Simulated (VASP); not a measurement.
Runs of VASP 6.6.1 on ZnSe. The structure is that of space group F-43m (No. 216), or close to it. The cells are those of the table. 

```tsv
task	cell	cutoff (eV)	gap on the mesh (eV)	pressure (GPa)
electric field gradients	a = 4.028, b = 4.028, c = 4.048 Å, angles 59.8, 59.8, 60.3°, 2 atoms	400	0.96	(b)
single point	a = 4.048, b = 4.048, c = 4.008 Å, angles 60.3, 60.3, 59.3°, 2 atoms	500	0.96	-4.2
single point	a = 4.028, b = 4.028, c = 4.008 Å, angles 60.2, 60.2, 59.7°, 2 atoms	500	1.02	-3.7
single point	a = 3.988, b = 3.988, c = 3.968 Å, angles 60.2, 60.2, 59.7°, 2 atoms	500	1.14	-1.9
electric field gradients	a = 3.988, b = 3.988, c = 3.968 Å, angles 60.2, 60.2, 59.7°, 2 atoms	400	1.14	(a)
```

Alike in all rows: level LDA; potentials or basis VASP PAW LDA potentials, release 64 (Zn, Se); no spin polarisation; k mesh 8 × 8 × 8; smearing fermi-dirac 0.03 eV.

Fill in the values left out.

(a) -2.1; (b) -4.4.

Caveats: the cell stands under tension (at least some runs).

A k mesh can miss the band edges, and the runs leave out spin-orbit coupling on Se.

Cost: 5 timed runs behind this (inputs of 2 atoms) took 26 to 35 s of wall time each (median 27 s), on one MPI rank of Intel Xeon Platinum 8488C (Sapphire Rapids). Launch command: `mpirun -np 1 vasp_std > vasp.out`. The hosts were shared with other jobs, which can slow a run.
